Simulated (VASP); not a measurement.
A run of VASP 6.6.1 is set up as follows.

File INCAR:

```
ALGO = Normal
DIPOL = 0.5 0.5 0.294
EDIFF = 1E-6
ENCUT = 520
GGA = PE
GGA_COMPAT = F
IDIPOL = 3
ISIF = 2
ISMEAR = 0
LASPH = T
LCHARG = T
LDIPOL = T
LELF = T
LREAL = F
LVACPOTAV = T
LVHAR = T
LWAVE = F
NBANDS = 19
NELM = 120
NELMDL = -8
PREC = Accurate
SIGMA = 0.02
```

The input KPOINTS:

```
k-points
0
Gamma
  6 6 1
```

Contents of POSCAR:

```
Ca2C
1.0
    4.5896803428      0.0000002286      0.0000000000
   -2.2948403694      3.9747796578      0.0000000000
    0.0000000000      0.0000000000     23.8000000000
Ca C
2 1
Direct
    0.3333333333      0.6666666667      0.2941176471
    0.6666666667      0.3333333333      0.2941176471
    0.0000000000      0.0000000000      0.2941176471
```

Potentials or basis: VASP PAW PBE potentials, release 64 (Ca_sv, C).

Launch:

```console
$ cat potpaw_PBE.64/Ca_sv/POTCAR potpaw_PBE.64/C/POTCAR > POTCAR
$ mpirun -np 1 vasp_std > vasp.out
```

(1) Estimate the band gap on the k mesh.

Answers

(1) 0.78 eV (least direct gap 0.88 eV).

Caveat: semilocal functionals underestimate gaps, and a narrow one can read as zero.

The PBE single point behind this (3 atoms in its input) took 2 min on one MPI rank of Intel Xeon 8481C. The host was shared with other jobs.
